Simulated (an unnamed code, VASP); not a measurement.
## Sb2Se3: VASP beside the unnamed code

```
Sb Se
1.0
    11.78703    0.00000    0.00000
     0.00000    3.97836    0.00000
     0.00000    0.00000   11.32828
Sb Se
8 12
Direct
  0.02383 0.25000 0.32879
  0.97617 0.75000 0.67121
  0.47617 0.75000 0.82879
  0.52383 0.25000 0.17121
  0.14971 0.75000 0.03753
  0.85029 0.25000 0.96247
  0.35029 0.25000 0.53753
  0.64971 0.75000 0.46247
  0.05340 0.25000 0.86755
  0.94660 0.75000 0.13245
  0.44660 0.75000 0.36755
  0.55340 0.25000 0.63245
  0.12926 0.75000 0.44789
  0.87074 0.25000 0.55211
  0.37074 0.25000 0.94789
  0.62926 0.75000 0.05211
  0.21457 0.25000 0.19584
  0.78543 0.75000 0.80416
  0.28543 0.75000 0.69584
  0.71457 0.25000 0.30416
```

Alike in both runs: functional PBEsol; k mesh 3 × 9 × 3; occupations gaussian, width 0.03 eV; no spin polarisation.

The unnamed code relaxed the structure, and its values are those at the end. VASP's run is a single point on that final structure, the one shown.

|  | VASP | unnamed code |
| --- | --- | --- |
| version | VASP 6.6.1 | unnamed code |
| potentials or method | VASP PAW PBE potentials, release 64 (Sb, Se) | scalar-relativistic, plane waves, PAW |
| plane-wave cutoff (eV) | 520 | 420 |
| valence electrons in the cell | 112 | 312 |

The unnamed code gave:

* gap on the k mesh at the Fermi level (eV): 0.85
* least direct gap on the mesh (eV): 0.88
* pressure (GPa): 0.0
* rms of the force components (eV/Å): 0.000

Estimate VASP's values.

gap on the k mesh at the Fermi level (eV): 0.83; least direct gap on the mesh (eV): 0.86; pressure (GPa): 0.1; rms of the force components (eV/Å): 0.025.

VASP's potentials were made for PBE, not for PBEsol. With one functional, cell and mesh, what is left measures potentials, basis and numerics. VASP's potentials hold 112 valence electrons a cell and the unnamed code's 312, so a difference there can come from the potentials and not from the codes.

Neither program's run includes spin-orbit coupling.

Time and hardware:

- unnamed code: 223 s of wall time on 16 threads of an Arm Neoverse N1, started by `dft run input.yaml --threads 16 --pin off --max-ram 28672MiB --backend cpu --events-out ev --progress --plain --runs-dir out`.

Each time is that of a single run on a host shared with other jobs, which can slow it. The unnamed code's time covers its whole relaxation, of 10 steps. The unnamed code was a development build. These times show the scale of the cost.
